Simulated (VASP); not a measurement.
A run of VASP 6.6.1 is set up as follows.

Contents of INCAR:

```
SYSTEM = Al5Cl
  ALGO = Normal
  EDIFF = 1E-7
  EDIFFG = -0.04
  ENCUT = 500
  GGA = PE
  GGA_COMPAT = .FALSE.
  IBRION = 2
  ISIF = 3
  ISMEAR = 0
  LASPH = .TRUE.
  LCHARG = .FALSE.
  LREAL = .FALSE.
  LWAVE = .FALSE.
  NELM = 120
  NELMIN = 4
  NSW = 90
  PREC = Accurate
  SIGMA = 0.1
```

Contents of KPOINTS:

```
k-points
0
G
  4 4 4
  0 0 0
```

Contents of POSCAR:

```
Al5Cl
1.0
    0.0000000000      3.6836126600      3.6836126600
    3.6836126600      0.0000000000      3.6836126600
    3.6836126600      3.6836126600      0.0000000000
Al Cl
5 1
Direct
    0.3758018000      0.8725945900      0.3758018000
    0.3758018000      0.3758018000      0.3758018000
    0.7500000000      0.7500000000      0.7500000000
    0.8725945900      0.3758018000      0.3758018000
    0.3758018000      0.3758018000      0.8725945900
    0.0000000000      0.0000000000      0.0000000000
```

Potentials or basis: VASP PAW PBE potentials, release 64 (Al, Cl).

The run is started by

```sh
$ cat potpaw_PBE.64/Al/POTCAR potpaw_PBE.64/Cl/POTCAR > POTCAR
$ mpirun -np 1 vasp_std > vasp.out
```

Question: Predict the relaxed volume.

Answer: 19.55 Å³/atom.

Question: Predict the space group after relaxing (to 0.1 Å).

Answer: F-43m (No. 216).

Question: What does it give for the relaxed cell?

Answer: a = 5.495 Å, b = 5.495 Å, c = 5.495 Å, α = 60.00°, β = 60.00°, γ = 60.00°.

Forces in eV/Å, atoms in the order of the input:
```
Al  -0.010  0.010 -0.010
Al   0.010  0.010  0.010
Al   0.000  0.000  0.000
Al   0.010 -0.010 -0.010
Al  -0.010 -0.010  0.010
Cl   0.000  0.000  0.000
```

Caveat: the k points lie up to 0.35 Å⁻¹ apart in the final cell; the volume moved by over 15 % at a fixed basis, so the end points are rough; the highest band is partly filled, so the run has too few bands.

Run time: the PBE cell relaxation behind this (6 atoms in its input) needed 67 s of wall time on one MPI rank of Intel Xeon (Emerald Rapids). The host was shared, so the time is rough.
